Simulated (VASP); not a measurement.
GaN:

```
Ga N
1.0
     3.18000    0.00000    0.00000
    -1.59000    2.75396    0.00000
     0.00000    0.00000    5.16600
Ga N
2 2
Direct
  0.33333 0.66667 0.00000
  0.66667 0.33333 0.50000
  0.33333 0.66667 0.37500
  0.66667 0.33333 0.87500
```

| Property | Result |
| --- | --- |
| Program | VASP 6.6.1 |
| Task | relaxation of cell and atoms |
| Functional | LDA |
| Potentials or basis | VASP PAW LDA potentials, release 64 (Ga_d, N) |
| Cutoff | 600 eV |
| k mesh | 12 × 12 × 6 |
| Occupations | gaussian, width 0.02 eV |
| Spin | no spin polarisation |

At the start: pressure -3.5 GPa; volume 11.31 Å³/atom.

Problem. How do energy, volume and symmetry change on relaxing?

Solution. Over 15 steps the energy falls by 2.7 meV/atom and the volume is 11.10 Å³/atom (-1.8 %); space group P6_3mc (No. 186, to 0.1 Å) before and after.

Step by step:
```csv
step,energy change (eV),largest force (eV/Å),pressure (GPa),volume (Å³)
1,0.0000,0.1278,-3.55,45.24
2,0.0000,0.1154,3.88,43.62
3,-0.0108,0.0106,0.01,44.42
4,-0.0108,0.0080,0.30,44.40
5,-0.0107,0.0002,-0.49,44.52
6,-0.0109,0.0061,-0.02,44.43
7,-0.0109,0.0072,-0.05,44.43
8,-0.0109,0.0074,0.25,44.42
9,-0.0109,0.0059,-0.23,44.43
10,-0.0109,0.0077,0.00,44.42
11,-0.0109,0.0067,0.00,44.42
12,-0.0109,0.0052,-0.09,44.43
13,-0.0109,0.0075,-0.06,44.42
14,-0.0109,0.0006,0.11,44.41
15,-0.0109,0.0035,0.03,44.41
```

Final structure:
```yaml
crystal:
  lattice:
    - [3.15648, 0.00000, 0.00000]
    - [-1.57824, 2.73359, 0.00000]
    - [0.00000, 0.00000, 5.14732]
  atoms:
    - { symbol: Ga, position: [0.33333, 0.66667, 0.99935] }
    - { symbol: Ga, position: [0.66667, 0.33333, 0.49935] }
    - { symbol: N, position: [0.33333, 0.66667, 0.37565] }
    - { symbol: N, position: [0.66667, 0.33333, 0.87565] }
```

Cost: the LDA cell relaxation behind this (4 atoms in its input) took 8.5 min (wall time) on one MPI rank of Intel Xeon Platinum 8259CL (Skylake/Cascade Lake). Launch command: `mpirun -np 1 vasp_std > vasp.out`. The host was shared, so the time is rough.
